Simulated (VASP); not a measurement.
# Br (I4/mmm) in VASP: notebook, part 2 of 2

VASP 6.6.1.

**5. Single point, PBE+D3(BJ)**

This run uses another cell than the first one, of 27.35 Å³/atom.

The input, INCAR:

```
SYSTEM = Br
  PREC = Accurate
  ENCUT = 520
  EDIFF = 1E-6
  ISMEAR = 0
  SIGMA = 0.15
  LREAL = .False.
  LASPH = .True.
  NELM = 100
  ALGO = Normal
  ISIF = 2
  LWAVE = .False.
  LCHARG = .False.
  GGA = PE
  IVDW = 12
  NBANDS = 10
```

The input, KPOINTS:

```
Automatic mesh
0
Gamma
  22 22 22
  0 0 0
```

The input, POSCAR:

```
Br
1.0
   -1.4216501623      1.4216501623      3.3826500000
    1.4216501623     -1.4216501623      3.3826500000
    1.4216501623      1.4216501623     -3.3826500000
Br
1
Direct
    0.0000000000      0.0000000000      0.0000000000
```

Potentials or basis: VASP PAW PBE potentials, release 64 (Br).

Launch:

```bash
> cat potpaw_PBE.64/Br/POTCAR > POTCAR
> mpirun -np 1 vasp_std > vasp.out
```

OUTCAR:

```text
SYSTEM = Br
   PREC = Accurate
   ENCUT = 520
   EDIFF = 1E-6
   ISMEAR = 0
   LREAL = .False.
   LASPH = .True.
   NELM = 100
   ISIF = 2
   GGA = PE
   IVDW = 12
 IVDW          = 12

 ion  position               nearest neighbor table
   1  0.000  0.000  0.000-

  LATTYP: Found a body centered tetragonal cell.
 ALAT       =     2.8433003246
 C/A-ratio  =     2.3793828395

  Lattice vectors:

 A1 = (  -1.4216501623,   1.4216501623,   3.3826500000)
 A2 = (   1.4216501623,  -1.4216501623,   3.3826500000)
 A3 = (   1.4216501623,   1.4216501623,  -3.3826500000)

Analysis of symmetry for initial positions (statically):
=====================================================================
 Subroutine PRICEL returns:
 Original cell was already a primitive cell.

 Routine SETGRP: Setting up the symmetry group for a
 body centered tetragonal supercell.

 Subroutine GETGRP returns: Found 16 space group operations
 (whereof 16 operations were pure point group operations)
 out of a pool of 16 trial point group operations.

The static configuration has the point symmetry D_4h.

Analysis of symmetry for dynamics (positions and initial velocities):
[... 165 lines left out ...]
 k-point     1 :       0.0000    0.0000    0.0000
  band No.  band energies     occupation
      1     -14.4621      2.00000
      2      -0.0698      2.00000
      3       2.9031      0.00000
      4       2.9031      0.00000
      5       7.7156      0.00000
      6      11.8276      0.00000
      7      12.4352      0.00000
      8      17.5555      0.00000
      9      17.5555      0.00000
     10      18.5191      0.00000
[... 287 lines left out ...]
 k-point    24 :      -0.4545    0.0455   -0.0000
  band No.  band energies     occupation
      1     -12.7603      2.00000
      2      -3.8507      2.00000
      3       0.0711      2.00000
      4       3.5490      0.00000
      5       8.3544      0.00000
      6      14.1188      0.00000
      7      14.5109      0.00000
      8      16.3715      0.00000
      9      18.7028      0.00000
     10      19.8621      0.00000

 [... further k-points ...]

------------------------ aborting loop because EDIFF is reached ----------------------------------------

 Edisp (eV)   -0.26754

 E8    (eV) :    -0.1064

  FORCE on cell =-STRESS in cart. coord.  units (eV):
  Direction    XX          YY          ZZ          XY          YZ          ZX
  --------------------------------------------------------------------------------------
  -------------------------------------------------------------------------------------
  Total      -0.00944    -0.00944     0.19834     0.00000     0.00000     0.00000
  in kB      -0.55312    -0.55312    11.62035     0.00000     0.00000     0.00000
  external pressure =        3.50 kB  Pullay stress =        0.00 kB

 VOLUME and BASIS-vectors are now :
 -----------------------------------------------------------------------------
  energy-cutoff  :      520.00
  volume of cell :       27.35
      direct lattice vectors                 reciprocal lattice vectors
    -1.421650162  1.421650162  3.382650000     0.000000000  0.351703966  0.147813105
     1.421650162 -1.421650162  3.382650000     0.351703966  0.000000000  0.147813105
     1.421650162  1.421650162 -3.382650000     0.351703966  0.351703966  0.000000000

 POSITION                                       TOTAL-FORCE (eV/Angst)
 -----------------------------------------------------------------------------------
      0.00000      0.00000      0.00000         0.000000      0.000000      0.000000
 -----------------------------------------------------------------------------------
    total drift:                               -0.000000      0.000000      0.000000

  FREE ENERGIE OF THE ION-ELECTRON SYSTEM (eV)
  ---------------------------------------------------
  free  energy   TOTEN  =        -1.6920937042 eV

  energy  without entropy=       -1.6867639555  energy(sigma->0) =       -1.68942883
```

OSZICAR:

```text
N       E                     dE             d eps       ncg     rms          rms(c)
DAV:   1     0.211402464616E+02    0.21140E+02   -0.29113E+03 16728   0.539E+02
DAV:   2    -0.599049607815E+00   -0.21739E+02   -0.21106E+02 21370   0.976E+01
DAV:   3    -0.146358003497E+01   -0.86453E+00   -0.85573E+00 20358   0.182E+01
DAV:   4    -0.146636897577E+01   -0.27889E-02   -0.27887E-02 20818   0.124E+00
DAV:   5    -0.146637664682E+01   -0.76710E-05   -0.76711E-05 20416   0.613E-02    0.617E+00
DAV:   6    -0.143685810534E+01    0.29519E-01   -0.18834E-02 18712   0.777E-01    0.376E+00
DAV:   7    -0.142461478649E+01    0.12243E-01   -0.38330E-02 18480   0.113E+00    0.143E-01
DAV:   8    -0.142455395925E+01    0.60827E-04   -0.12382E-03 18392   0.226E-01    0.375E-02
DAV:   9    -0.142455553698E+01   -0.15777E-05   -0.12034E-05 21406   0.251E-02    0.845E-03
DAV:  10    -0.142455712325E+01   -0.15863E-05   -0.23361E-06 18576   0.990E-03    0.466E-03
DAV:  11    -0.142455722329E+01   -0.10004E-06   -0.19231E-07 10382   0.278E-03
   1 F= -.16920937E+01 E0= -.16894288E+01  d E =-.532975E-02
```

It took 3.9 min on 1 thread of Intel Xeon Platinum 8488C (Sapphire Rapids), shared host; peak memory 0.34 GiB.

Results:

* Free energy: -1.6921 eV
* Pressure: 0.4 GPa
* Band gap on the k mesh: zero (an odd number of electrons rules out a gap without spin polarisation)
* Dispersion energy per atom: -0.268 eV

Stress tensor (GPa, compression positive):
```
-0.06  0.00  0.00
 0.00 -0.06  0.00
 0.00  0.00  1.16
```

Levels at points of the mesh, in eV from the Fermi level:
| k point | band 1 | band 2 | band 3 | band 4 | band 5 | band 6 | band 7 | band 8 | band 9 |
| --- | --- | --- | --- | --- | --- | --- | --- | --- | --- |
| (0.00, 0.00, 0.00) | -16.40 | -2.00 | 0.97 | 0.97 | 5.78 | 9.89 | 10.50 | 15.62 | 15.62 |
| (0.50, 0.00, 0.00) | -14.66 | -5.93 | -1.91 | 1.83 | 6.29 | 12.00 | 13.51 | 15.02 | 15.91 |
| (0.50, 0.50, 0.00) | -13.15 | -4.62 | -4.19 | -0.70 | 5.36 | 8.03 | 13.16 | 14.24 | 15.01 |
| (0.50, 0.50, 0.50) | -16.03 | -4.78 | 0.71 | 0.71 | 9.15 | 9.16 | 12.87 | 19.03 | 19.46 |

Caveat: an odd number of electrons without spin polarisation forces a metal; a magnetic or distorted state may lie lower.

**6. Summary**

```tsv
cell	gap on the mesh (eV)	pressure (GPa)
a = 4.050 Å, angles 140.3, 140.3, 57.4°, 1 atom	none	4.4
a = 3.702 Å, angles 132.4, 132.4, 69.5°, 1 atom	none	-2.3
a = 4.185 Å, angles 142.3, 142.3, 54.3°, 1 atom	none	7.0
a = 3.935 Å, angles 137.6, 137.6, 61.5°, 1 atom	none	0.4
```

Alike in all rows: task single point; level PBE+D3(BJ); potentials or basis VASP PAW PBE potentials, release 64 (Br); no spin polarisation; k mesh 22 × 22 × 22; cutoff (eV) 520; smearing gaussian 0.15 eV.

Caveats: an odd number of electrons without spin polarisation forces a metal; a magnetic or distorted state may lie lower; the stress differs along the axes, from -0 to 7 GPa (at least some runs); the stress differs along the axes, from -6 to 5 GPa (at least some runs); the stress differs along the axes, from -1 to 11 GPa (at least some runs).

Absolute energies hang on the potentials; compare differences alone.
